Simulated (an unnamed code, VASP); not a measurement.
## One calculation of CaAlO4, two programs

```
Ca Al O
1.0
     3.32580    0.00000    0.00000
     0.00000    3.32580    0.00000
     0.00000    0.00000    5.81585
Ca Al O
1 1 4
Cartesian
  0.0000 0.0000 0.0000
  1.6629 1.6629 2.9079
  1.6629 0.0000 4.1374
  0.0000 1.6629 1.6784
  1.6629 0.0000 1.6784
  0.0000 1.6629 4.1374
```

Change from the starting cell: species swapped into the KLaF4 type (P4/mmm, No. 123).

Alike in both runs: functional PBE; k mesh 12 × 12 × 8; occupations gaussian, width 0.1 eV; collinear spin.

The unnamed code relaxed the structure, and its values are those at the end. VASP's run is a single point on that final structure, the one shown.

|  | VASP | unnamed code |
| --- | --- | --- |
| version | VASP 6.6.1 | unnamed code |
| potentials or method | VASP PAW PBE potentials, release 64 (Ca_sv, Al, O) | scalar-relativistic, plane waves, PAW |
| plane-wave cutoff (eV) | 520 | 420 |
| valence electrons in the cell | 37 | 37 |

The unnamed code gave:

| Quantity | Value |
| --- | --- |
| gap on the k mesh at the Fermi level (eV) | none |
| pressure (GPa) | 0.0 |
| rms of the force components (eV/Å) | 0.001 |
| net moment per atom (μB) | 0.05 |
| size of the moment on the site where the two differ most (μB) | 0.07 |

Question: What did VASP give for the same quantities?

Answer: gap on the k mesh at the Fermi level (eV): none; pressure (GPa): 0.2; rms of the force components (eV/Å): 0.016; net moment per atom (μB): 0.05; size of the moment on the site where the two differ most (μB): 0.06.

Site moments also hang on the region over which each program counts them. A gap of «none» marks a metal or a gap that the smearing closes.

Time and hardware:

|  | unnamed code | VASP |
| --- | --- | --- |
| wall time | 102 s | not given |
| run on | 1 thread | 1 core |
| processor | Intel Xeon 6975P-C (Granite Rapids) | virtual AMD Turin |
| launch command | `dft run input.yaml --threads 1 --pin off --max-ram 2560MiB --backend cpu --events-out ev --progress --plain --runs-dir out` | `mpirun -np 1 vasp_std > vasp.out` |

Each run was timed once on a shared host, so it is rough. The unnamed code's time covers its whole relaxation, of 4 steps. The unnamed code was a development build.
